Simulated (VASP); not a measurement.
# Al2O3 (P-3m1) in VASP: a series of runs

Al2O3 is run at these levels: RPBE+D3(BJ), PBEsol+D4; tasks: single point, relaxation of cell and atoms.

Everything below comes from runs of VASP 6.6.1. Logs are shortened: lines on timing, memory, paths and dates and some standing lists are left out, and cuts for length are marked.

### 1 The cell of the first run

The structure is trigonal, space group P-3m1 (No. 164). The conventional cell has a = 2.948 Å, b = 2.948 Å, c = 7.181 Å, α = 90.00°, β = 90.00°, γ = 120.00°. Within 2.2 Å of Al (site symmetry 3m) lie 4 O at 1.67 to 1.81 Å. O (site symmetry -3m) has 2 Al at 1.67 Å within 2.2 Å. O (site symmetry 3m) has 3 Al at 1.81 Å within 2.4 Å.

### 2 Single point, RPBE+D3(BJ)

INCAR

```
PREC = Accurate ; ENCUT = 520
EDIFF = 1E-7 ; ISMEAR = -1
SIGMA = 0.05 ; LREAL = False
LASPH = True ; NELM = 60
ALGO = Normal ; ISIF = 2
LWAVE = False ; LCHARG = False
GGA = RP ; IVDW = 12
NBANDS = 20
```

KPOINTS

```
regular mesh
0
Gamma
  10 10 4
```

POSCAR

```
Al2O3
1.0
    2.9483176501      0.0000000000      0.0000000000
   -1.4741588251      2.5533179834      0.0000000000
    0.0000000000      0.0000000000      7.1812193961
Al O
2 3
Direct
    0.0000000000      0.0000000000      0.7320158214
    0.0000000000      0.0000000000      0.2679841786
    0.0000000000      0.0000000000      0.5000000000
    0.6666666667      0.3333333333      0.8180274414
    0.3333333333      0.6666666667      0.1819725586
```

Potentials or basis: VASP PAW PBE potentials, release 64 (Al, O).

Command:

```sh
> cat potpaw_PBE.64/Al/POTCAR potpaw_PBE.64/O/POTCAR > POTCAR
> mpirun -np 1 vasp_std > vasp.out
```

OUTCAR:

```text
PREC = Accurate
   ENCUT = 520
   EDIFF = 1E-7
   ISMEAR = -1
   LREAL = False
   LASPH = True
   NELM = 60
   ISIF = 2
   GGA = RP
   IVDW = 12
 IVDW          = 12

 ion  position               nearest neighbor table
   1  0.000  0.000  0.732-   3 1.67   4 1.81   4 1.81   4 1.81   2 3.33
   2  0.000  0.000  0.268-   3 1.67   5 1.81   5 1.81   5 1.81   1 3.33
   3  0.000  0.000  0.500-   1 1.67   2 1.67
   4  0.667  0.333  0.818-   1 1.81   1 1.81   1 1.81
   5  0.333  0.667  0.182-   2 1.81   2 1.81   2 1.81

  LATTYP: Found a hexagonal cell.
 ALAT       =     2.9483176501
 C/A-ratio  =     2.4357007108

  Lattice vectors:

 A1 = (   2.9483176501,   0.0000000000,   0.0000000000)
 A2 = (  -1.4741588251,   2.5533179834,   0.0000000000)
 A3 = (   0.0000000000,   0.0000000000,   7.1812193961)

Analysis of symmetry for initial positions (statically):
=====================================================================
 Subroutine PRICEL returns:
 Original cell was already a primitive cell.

 Routine SETGRP: Setting up the symmetry group for a
 hexagonal supercell.

 Subroutine GETGRP returns: Found 12 space group operations
 (whereof 12 operations were pure point group operations)
 out of a pool of 24 trial point group operations.

The static configuration has the point symmetry D_3d.

Analysis of symmetry for dynamics (positions and initial velocities):
=====================================================================
 Subroutine PRICEL returns:
 Original cell was already a primitive cell.

 Routine SETGRP: Setting up the symmetry group for a
 hexagonal supercell.

 Subroutine GETGRP returns: Found 12 space group operations
 (whereof 12 operations were pure point group operations)
 out of a pool of 24 trial point group operations.

The dynamic configuration has the point symmetry D_3d.

 Subroutine INISYM returns: Found 12 space group operations
 (whereof 12 operations are pure point group operations),
 and found     1 'primitive' translations

----------------------------------------------------------------------------------------

                                     Primitive cell

  volume of cell :      54.0602

[... 90 lines left out ...]
   LSORBIT =      F    spin-orbit coupling
   LASPH  =      T    aspherical Exc in radial PAW
   ENCUT  =  520.0 eV  38.22 Ry    6.18 a.u.   5.48  5.48 13.35*2*pi/ulx,y,z
   NELM   =     60;   NELMIN=  2; NELMDL= -5     # of ELM steps
   EDIFF  = 0.1E-06   stopping-criterion for ELM
   LREAL  =      F    real-space projection
   EDIFFG = 0.1E-05   stopping-criterion for IOM
   NSW    =      0    number of steps for IOM
   IBRION =     -1    ionic relax: 0-MD 1-quasi-New 2-CG
   NFREE  =      0    steps in history (QN), initial steepest desc. (CG)
   ISIF   =      2    stress and relaxation
   ISYM   =      2    0-nonsym 1-usesym 2-fastsym
   POTIM  = 0.5000    time-step for ionic-motion
   TEBEG  =    0.0;   TEEND  =   0.0 temperature during run
   PSTRESS=    0.0 pullay stress
   NELECT =      24.0000    total number of electrons
   NUPDOWN=      -1.0000    fix difference up-down
   EMIN   =  10.00;   EMAX   =-10.00  energy-range for DOS
   EFERMI =   0.00;   METHOD = LEGACY
   ISMEAR =    -1;   SIGMA  =   0.05  broadening in eV -4-tet -1-fermi 0-gaus
   EFERMI_NEDOS =   21; number of points for ismear=-14 and -15
   IALGO  =     38    algorithm
   IMIX   =      4    mixing-type and parameters
     AMIX     =   0.40;   BMIX     =  1.00
     AMIX_MAG =   1.60;   BMIX_MAG =  1.00
  volume/ion in A,a.u.               =      10.81        72.96
  Fermi-wavevector in a.u.,A,eV,Ry     =   1.248876  2.360034 21.220901  1.559692
  Thomas-Fermi vector in A             =   2.382943
   LORBIT       =      0    0 simple, 1 ext, 2 COOP (PROOUT), +10 PAW based schemes
   GGA     = RP    functional components
   LHFCALC =     F    Hartree Fock is set to
   AEXX    =    0.0000 exact exchange contribution
   IVDW    =    12    specifies the selected vdW correction
   LEPSILON=     F    determine dielectric tensor
   LRPA    =     F    only Hartree local field effects (RPA)
 non-spin polarized calculation
  energy-cutoff  :      520.00
  volume of cell :       54.06
 maximum number of plane-waves:      1515
 NGX is ok and might be reduce to    24

 number of electron      23.9999997 magnetization

 Free energy of the ion-electron system (eV)
  ---------------------------------------------------
  ext. energy  EPLUGINS =         0.00000000
  ---------------------------------------------------
  free energy    TOTEN  =       -34.30872420 eV

  energy without entropy =      -34.30872420  energy(sigma->0) =      -34.30872420

 E-fermi :   6.0455     XC(G=0): -10.0040

 val. band max:        4.9571291872   @ k =   0.0000   0.0000   0.0000
 cond. band min:       7.7365904648   @ k =   0.0000   0.0000   0.0000
 fundamental gap:      2.7794612776
 Fermi energy:         6.0454571670

 k-point     1 :       0.0000    0.0000    0.0000
  band No.  band energies     occupation
      1     -15.1289      2.00000
      2     -14.8158      2.00000
      3     -12.2371      2.00000
      4      -1.0695      2.00000
      5      -0.0105      2.00000
      6       1.1557      2.00000
[... 541 lines left out ...]
     19      17.2135      0.00000
     20      18.5426      0.00000

 [... further k-points ...]

------------------------ aborting loop because EDIFF is reached ----------------------------------------

 Edisp (eV)   -3.58941

 E8    (eV) :    -2.0575

  FORCE on cell =-STRESS in cart. coord.  units (eV):
  Direction    XX          YY          ZZ          XY          YZ          ZX
  --------------------------------------------------------------------------------------
  -------------------------------------------------------------------------------------
  Total      -0.17524    -0.17524    -0.14261     0.00000     0.00000     0.00000
  in kB      -5.19354    -5.19354    -4.22662     0.00000     0.00000     0.00000
  external pressure =       -4.87 kB  Pullay stress =        0.00 kB

 VOLUME and BASIS-vectors are now :
 -----------------------------------------------------------------------------
  energy-cutoff  :      520.00
  volume of cell :       54.06
      direct lattice vectors                 reciprocal lattice vectors
     2.948317650  0.000000000  0.000000000     0.339176479  0.195823632  0.000000000
    -1.474158825  2.553317983  0.000000000     0.000000000  0.391647263  0.000000000
     0.000000000  0.000000000  7.181219396     0.000000000  0.000000000  0.139252117

 POSITION                                       TOTAL-FORCE (eV/Angst)
 -----------------------------------------------------------------------------------
      0.00000      0.00000      5.25677         0.000000     -0.000000      0.027235
      0.00000      0.00000      1.92445        -0.000000      0.000000     -0.027235
      0.00000      0.00000      3.59061         0.000000      0.000000      0.000000
      1.47416      0.85111      5.87443         0.000000     -0.000000     -0.032222
     -0.00000      1.70221      1.30678        -0.000000      0.000000      0.032222
 -----------------------------------------------------------------------------------
    total drift:                                0.000000     -0.000000      0.000000

  FREE ENERGIE OF THE ION-ELECTRON SYSTEM (eV)
  ---------------------------------------------------
  free  energy   TOTEN  =       -37.8981327575 eV

  energy  without entropy=      -37.8981327575  energy(sigma->0) =      -37.89813276
```

Wall time 22 s (1 thread of Intel Xeon 6975P-C (Granite Rapids), shared host); peak memory 0.2 GiB.

What came out:

```yaml
Free_energy: -37.8981 eV
Pressure: -0.5 GPa
Largest_force: 0.032 eV/Å
Band_gap_on_the_k_mesh: 2.78 eV
Dispersion_energy_per_atom: -0.718 eV
```

Forces on the atoms (eV/Å):
```
Al   0.000  0.000  0.027
Al   0.000  0.000 -0.027
O    0.000  0.000  0.000
O    0.000  0.000 -0.032
O    0.000  0.000  0.032
```

Levels at points of the mesh, in eV from the valence-band top:
```csv
k point,band 10,band 11,band 12,band 13,band 14,band 15
"(0.00, 0.00, 0.00)",-2.30,0.00,0.00,2.78,4.99,7.92
"(0.50, 0.00, 0.00)",-3.21,-1.98,-0.54,4.62,6.57,8.78
"(0.00, 0.00, 0.50)",-3.40,0.00,0.00,3.84,3.96,8.55
"(0.50, 0.00, 0.50)",-3.57,-1.86,-0.54,5.22,5.76,8.65
```

Caveat: the PAW data sets were made with another functional, which shifts forces and pressure a little.

### 3 Single point, PBEsol+D4

This run uses another cell than the first one, of 11.35 Å³/atom.

INCAR

```
SYSTEM = Al2O3
  PREC = Accurate
  ENCUT = 520
  EDIFF = 1E-7
  ISMEAR = -1
  SIGMA = 0.05
  LREAL = .FALSE.
  LASPH = .TRUE.
  NELM = 60
  ALGO = Normal
  ISIF = 2
  LWAVE = .FALSE.
  LCHARG = .TRUE.
  GGA = PS
  IVDW = 13
  LELF = .TRUE.
  LVHAR = .TRUE.
  NBANDS = 20
```

KPOINTS

```
regular mesh
0
G
  10 10 4
  0 0 0
```

POSCAR

```
Al2O3
1.0
    2.9786375183      0.0000000000      0.0000000000
   -1.4893187592      2.5795757595      0.0000000000
    0.0000000000      0.0000000000      7.3846827570
Al O
2 3
Direct
    0.0000000000      0.0000000000      0.7259606559
    0.0000000000      0.0000000000      0.2740393441
    0.0000000000      0.0000000000      0.5000000000
    0.6666666667      0.3333333333      0.8064592888
    0.3333333333      0.6666666667      0.1935407112
```

Potentials or basis: VASP PAW PBE potentials, release 64 (Al, O).

Command:

```sh
> cat potpaw_PBE.64/Al/POTCAR potpaw_PBE.64/O/POTCAR > POTCAR
> mpirun -np 1 vasp_std > vasp.out
```

It took 22 s on 1 thread of Intel Xeon 6975P-C (Granite Rapids), shared host; peak memory 0.19 GiB.

Results (log left out):

```yaml
Free_energy: -38.3260 eV
Pressure: 0.3 GPa
Largest_force: 0.092 eV/Å
Band_gap_on_the_k_mesh: 2.39 eV
Dispersion_energy_per_atom: -0.119 eV
```

Forces in eV/Å, atoms in the order of the input:
```
Al   0.000  0.000  0.092
Al   0.000  0.000 -0.092
O    0.000  0.000  0.000
O    0.000  0.000  0.001
O    0.000  0.000 -0.001
```

Stress tensor (GPa, compression positive):
```
0.13 0.00 0.00
0.00 0.13 0.00
0.00 0.00 0.69
```

Levels at points of the mesh, in eV from the valence-band top:
```tsv
k point	band 9	band 10	band 11	band 12	band 13	band 14	band 15	band 16
(0.00, 0.00, 0.00)	-3.79	-2.36	0.00	0.00	2.39	4.51	7.45	10.61
(0.50, 0.00, 0.00)	-3.67	-3.20	-1.89	-0.52	4.43	6.23	8.28	9.14
(0.00, 0.00, 0.50)	-3.72	-3.28	0.00	0.00	3.38	3.53	8.18	8.97
(0.50, 0.00, 0.50)	-3.55	-3.50	-1.80	-0.52	4.98	5.50	8.25	8.75
```

Caveat: the PAW data sets were made with another functional, which shifts forces and pressure a little.

### 4 Relaxation of cell and atoms, PBEsol+D4

This run uses another cell than the first one, of 11.95 Å³/atom.

INCAR

```
PREC     = Accurate       # precision mode
ENCUT    = 600            # plane-wave cutoff, eV
EDIFF    = 1E-6           # SCF threshold, eV
ISMEAR   = -1             # smearing method
SIGMA    = 0.05           # smearing width, eV
LREAL    = False          # projectors in reciprocal space
LASPH    = True           # aspherical terms in the spheres
NELM     = 60             # most SCF steps
ALGO     = Normal         # electronic algorithm
ISIF     = 3              # what is computed and relaxed
LWAVE    = False          # write WAVECAR
LCHARG   = False          # write CHGCAR
GGA      = PS             # functional
IVDW     = 13             # dispersion correction
IBRION   = 2              # ionic algorithm
NSW      = 60             # ionic steps
EDIFFG   = -0.01          # ionic threshold
```

KPOINTS

```
regular mesh
0
Gamma
  10 10 4
```

POSCAR

```
Al2O3
1.0
    3.0174825440      0.0000000000      0.0000000000
   -1.5087412720      2.6132165386      0.0000000000
    0.0000000000      0.0000000000      7.5746360022
Al O
2 3
Direct
    0.0000000000      0.0000000000      0.7220490000
    0.0000000000      0.0000000000      0.2779510000
    0.0000000000      0.0000000000      0.5000000000
    0.6666666667      0.3333333333      0.8005460000
    0.3333333333      0.6666666667      0.1994540000
```

Command:

```sh
> cat potpaw_PBE.64/Al/POTCAR potpaw_PBE.64/O/POTCAR > POTCAR
> mpirun -np 1 vasp_std > vasp.out
```

It took 2.9 min on 1 thread of Intel Xeon 6975P-C (Granite Rapids), shared host; peak memory 0.22 GiB.

The run converged. Its results:

```
Free energy                           : -38.3429 eV
Relaxed volume                        : 11.24 Å³/atom
Relaxed cell                          : a = 2.978 Å, b = 2.978 Å, c = 7.315 Å, α = 90.00°, β = 90.00°, γ = 120.00°
Space group after relaxing (to 0.1 Å) : P-3m1 (No. 164)
Energy gained by relaxing             : 7.7 meV/atom
Ionic steps                           : 22
Pressure after relaxing               : 0.0 GPa
Largest force after relaxing          : 0.004 eV/Å
Band gap on the k mesh                : 2.37 eV
Dispersion energy per atom            : -0.120 eV
```

Forces on the atoms (eV/Å):
```
Al   0.000  0.000 -0.004
Al   0.000  0.000  0.004
O    0.000  0.000  0.000
O    0.000  0.000 -0.004
O    0.000  0.000  0.004
```

Step by step:
| step | energy change (eV) | largest force (eV/Å) | pressure (GPa) | volume (Å³) |
| --- | --- | --- | --- | --- |
| 1 | 0.0000 | 0.1977 | -5.18 | 59.73 |
| 2 | -0.0062 | 0.3747 | 5.06 | 56.45 |
| 3 | -0.0311 | 0.1489 | -0.05 | 57.96 |
| 4 | -0.0298 | 0.3445 | -0.13 | 57.77 |
| 5 | -0.0323 | 0.1149 | -0.11 | 57.89 |
| 6 | -0.0332 | 0.0472 | -0.04 | 57.79 |
| 7 | -0.0332 | 0.0488 | -0.02 | 57.75 |
| 8 | -0.0336 | 0.0454 | -0.07 | 57.71 |
| 9 | -0.0346 | 0.0351 | -0.20 | 57.57 |
| 10 | -0.0363 | 0.0206 | -0.46 | 57.31 |
| 11 | -0.0375 | 0.0704 | -1.00 | 56.78 |
| 12 | -0.0377 | 0.0682 | -0.92 | 56.73 |
| 13 | -0.0382 | 0.0577 | -0.70 | 56.58 |
| 14 | -0.0386 | 0.0393 | -0.20 | 56.27 |
| 15 | -0.0386 | 0.0405 | -0.19 | 56.26 |
| 16 | -0.0386 | 0.0445 | -0.15 | 56.22 |
| 17 | -0.0386 | 0.0428 | -0.16 | 56.24 |
| 18 | -0.0386 | 0.0259 | -0.15 | 56.23 |
| 19 | -0.0387 | 0.0173 | -0.09 | 56.21 |
| 20 | -0.0387 | 0.0157 | -0.09 | 56.21 |
| 21 | -0.0387 | 0.0106 | -0.04 | 56.20 |
| 22 | -0.0387 | 0.0042 | 0.03 | 56.19 |

Final structure:
```
CELL_PARAMETERS angstrom
2.97810 0.00000 0.00000
-1.48905 2.57911 0.00000
0.00000 0.00000 7.31496
ATOMIC_POSITIONS crystal
Al 0.00000 0.00000 0.72839
Al 0.00000 0.00000 0.27161
O 0.00000 0.00000 0.50000
O 0.66667 0.33333 0.80955
O 0.33333 0.66667 0.19045
```

Levels at points of the mesh, in eV from the valence-band top:
```tsv
k point	band 10	band 11	band 12	band 13	band 14	band 15
(0.00, 0.00, 0.00)	-2.34	0.00	0.00	2.37	4.53	7.46
(0.50, 0.00, 0.00)	-3.22	-1.91	-0.52	4.38	6.23	8.24
(0.00, 0.00, 0.50)	-3.33	0.00	0.00	3.36	3.55	8.17
(0.50, 0.00, 0.50)	-3.55	-1.81	-0.52	4.97	5.43	8.24
```

Caveat: the PAW data sets were made with another functional, which shifts forces and pressure a little. A k mesh can miss the band edges.

### 5 Relaxation of cell and atoms, RPBE+D3(BJ)

This run uses another cell than the first one, of 11.95 Å³/atom.

INCAR

```
SYSTEM = Al2O3
PREC = Accurate
ENCUT = 600
EDIFF = 1E-7
ISMEAR = -1
SIGMA = 0.05
LREAL = .False.
LASPH = .True.
NELM = 60
ALGO = Normal
ISIF = 3
LWAVE = .False.
LCHARG = .False.
GGA = RP
IVDW = 12
IBRION = 2
NSW = 60
EDIFFG = -0.01
```

KPOINTS

```
Automatic mesh
0
Gamma
  10 10 4
  0 0 0
```

POSCAR is that of step 4.

Command:

```sh
> cat potpaw_PBE.64/Al/POTCAR potpaw_PBE.64/O/POTCAR > POTCAR
> mpirun -np 1 vasp_std > vasp.out
```

It took 4.9 min on 1 thread of Intel Xeon 6975P-C (Granite Rapids), shared host; peak memory 0.22 GiB.

It converged, with:

```
Free energy                           : -37.9286 eV
Relaxed volume                        : 10.69 Å³/atom
Relaxed cell                          : a = 2.944 Å, b = 2.944 Å, c = 7.121 Å, α = 90.00°, β = 90.00°, γ = 120.00°
Space group after relaxing (to 0.1 Å) : P-3m1 (No. 164)
Energy gained by relaxing             : 25.0 meV/atom
Ionic steps                           : 24
Pressure after relaxing               : 0.0 GPa
Largest force after relaxing          : 0.008 eV/Å
Band gap on the k mesh                : 2.79 eV
Dispersion energy per atom            : -0.726 eV
```

Forces in eV/Å, atoms in the order of the input:
```
Al   0.000  0.000 -0.008
Al   0.000  0.000  0.008
O    0.000  0.000  0.000
O    0.000  0.000  0.002
O    0.000  0.000 -0.002
```

Step by step:
| step | energy change (eV) | largest force (eV/Å) | pressure (GPa) | volume (Å³) |
| --- | --- | --- | --- | --- |
| 1 | 0.0000 | 0.3602 | -8.03 | 59.73 |
| 2 | -0.0324 | 0.7518 | 7.91 | 54.70 |
| 3 | -0.0840 | 0.2953 | 0.27 | 56.83 |
| 4 | -0.0843 | 0.6534 | 0.09 | 56.40 |
| 5 | -0.0924 | 0.3041 | 0.13 | 56.61 |
| 6 | -0.0970 | 0.1505 | -0.29 | 56.53 |
| 7 | -0.0972 | 0.0853 | -0.22 | 56.54 |
| 8 | -0.0985 | 0.0996 | -0.16 | 56.43 |
| 9 | -0.1023 | 0.1439 | 0.05 | 56.11 |
| 10 | -0.1086 | 0.2403 | 0.49 | 55.45 |
| 11 | -0.1149 | 0.4603 | 1.57 | 54.15 |
| 12 | -0.1152 | 0.4512 | 1.56 | 54.13 |
| 13 | -0.1162 | 0.4243 | 1.51 | 54.09 |
| 14 | -0.1178 | 0.3705 | 1.41 | 53.99 |
| 15 | -0.1206 | 0.2652 | 1.23 | 53.80 |
| 16 | -0.1238 | 0.0939 | 0.89 | 53.42 |
| 17 | -0.1242 | 0.0976 | 0.74 | 53.24 |
| 18 | -0.1244 | 0.0843 | 0.61 | 53.27 |
| 19 | -0.1248 | 0.0441 | 0.24 | 53.38 |
| 20 | -0.1247 | 0.0359 | -0.49 | 53.60 |
| 21 | -0.1249 | 0.0090 | -0.08 | 53.48 |
| 22 | -0.1250 | 0.0083 | -0.08 | 53.47 |
| 23 | -0.1250 | 0.0216 | -0.07 | 53.46 |
| 24 | -0.1250 | 0.0083 | -0.02 | 53.45 |

Final structure:
```
Al O
1.0
     2.94398    0.00000    0.00000
    -1.47199    2.54956    0.00000
     0.00000    0.00000    7.12097
Al O
2 3
Cartesian
  0.0000 0.0000 5.2256
  0.0000 0.0000 1.8953
  0.0000 0.0000 3.5605
  1.4720 0.8499 5.8407
  0.0000 1.6997 1.2803
```

Levels at points of the mesh, in eV from the valence-band top:
| k point | band 9 | band 10 | band 11 | band 12 | band 13 | band 14 | band 15 | band 16 |
| --- | --- | --- | --- | --- | --- | --- | --- | --- |
| (0.00, 0.00, 0.00) | -3.79 | -2.29 | 0.00 | 0.00 | 2.79 | 5.04 | 7.95 | 10.95 |
| (0.50, 0.00, 0.00) | -3.76 | -3.23 | -2.01 | -0.55 | 4.58 | 6.59 | 8.78 | 9.82 |
| (0.00, 0.00, 0.50) | -3.65 | -3.45 | 0.00 | 0.00 | 3.86 | 4.01 | 8.57 | 9.70 |
| (0.50, 0.00, 0.50) | -3.66 | -3.58 | -1.88 | -0.54 | 5.23 | 5.71 | 8.69 | 9.45 |

Caveat: the PAW data sets were made with another functional, which shifts forces and pressure a little. A k mesh can miss the band edges.

### 6 Overview

| task | level | cell | cutoff (eV) | gap on the mesh (eV) | pressure (GPa) | relaxed volume (Å³/atom) | largest force (eV/Å) |
| --- | --- | --- | --- | --- | --- | --- | --- |
| single point | RPBE+D3(BJ) | a = 2.948, b = 2.948, c = 7.181 Å, angles 90.0, 90.0, 120.0°, 5 atoms, atomic positions A | 520 | 2.78 | -0.5 | - | 0.03 |
| single point | PBEsol+D4 | a = 2.979, b = 2.979, c = 7.385 Å, angles 90.0, 90.0, 120.0°, 5 atoms, atomic positions B | 520 | 2.39 | 0.3 | - | 0.09 |
| relaxation of cell and atoms | PBEsol+D4 | relaxed from a = 3.017, b = 3.017, c = 7.575 Å, angles 90.0, 90.0, 120.0°, 5 atoms, atomic positions C | 600 | 2.37 | 0.0 | 11.24 | - |
| relaxation of cell and atoms | RPBE+D3(BJ) | relaxed from a = 3.017, b = 3.017, c = 7.575 Å, angles 90.0, 90.0, 120.0°, 5 atoms, atomic positions C | 600 | 2.79 | 0.0 | 10.69 | 0.01 |

Alike in all rows: potentials or basis VASP PAW PBE potentials, release 64 (Al, O); no spin polarisation; k mesh 10 × 10 × 4; smearing fermi-dirac 0.05 eV.

Caveats: the PAW data sets were made with another functional, which shifts forces and pressure a little.

Absolute energies hang on the potentials; compare differences alone.
